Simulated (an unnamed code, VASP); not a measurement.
# Two plane-wave programs on C

File INCAR:

```
SYSTEM = C
PREC = Accurate
ENCUT = 520
EDIFF = 1E-6
ISMEAR = -1
SIGMA = 0.1
LREAL = .FALSE.
LASPH = .TRUE.
NELM = 80
ALGO = Normal
ISIF = 2
LWAVE = .FALSE.
LCHARG = .FALSE.
GGA = PS
NBANDS = 11
```

The input KPOINTS:

```
Automatic mesh
0
G
  16 16 10
  0 0 0
```

POSCAR

```
C
1.0
    2.1334614100     -1.2389186000      0.0000000000
    2.1211785900      1.2176454000      0.0000000000
   -1.3790700000      0.0068953500      3.5028300000
C
2
Direct
    0.8333560000      0.8333560000      0.0000930000
    0.1666440000      0.1666440000      0.9999070000
```

Input for the unnamed code:

```yaml
crystal:
  lattice:
    - [2.1334614100000002, -1.2389186, 0.0]
    - [2.12117859, 1.2176454, 0.0]
    - [-1.37907, 0.006895349999999999, 3.50283]
  atoms:
    - { symbol: C, position: [0.833356, 0.833356, 9.3e-05] }
    - { symbol: C, position: [0.166644, 0.166644, 0.999907] }
basis:
  ecutwfc: 510.0
kpoints:
  mp_grid:
    grid: [16, 16, 10]
hamiltonian:
  xc: pbesol
  pseudopotentials:
    kind: paw
scf:
  occupations:
    method: fermi_dirac
    width: 0.1
output:
  stress: true
```

Alike in both runs: task single point; functional PBEsol; k mesh 16 × 16 × 10; occupations fermi-dirac, width 0.1 eV; no spin polarisation.

|  | VASP | unnamed code |
| --- | --- | --- |
| version | VASP 6.6.1 | unnamed code |
| potentials or method | VASP PAW PBE potentials, release 64 (C), cutoff 520 eV | plane waves, PAW |
| valence electrons in the cell | 8 | 8 |

The unnamed code gave:

```
pressure (GPa)                                                : 0.9
traceless stress, the component that is largest in VASP (GPa) : 4.42
```

Q: What did VASP give for the same quantities?

A: Pressure (GPa): 1.6; traceless stress, the component that is largest in VASP (GPa): 4.44.

VASP's potentials were made for PBE, not for PBEsol.
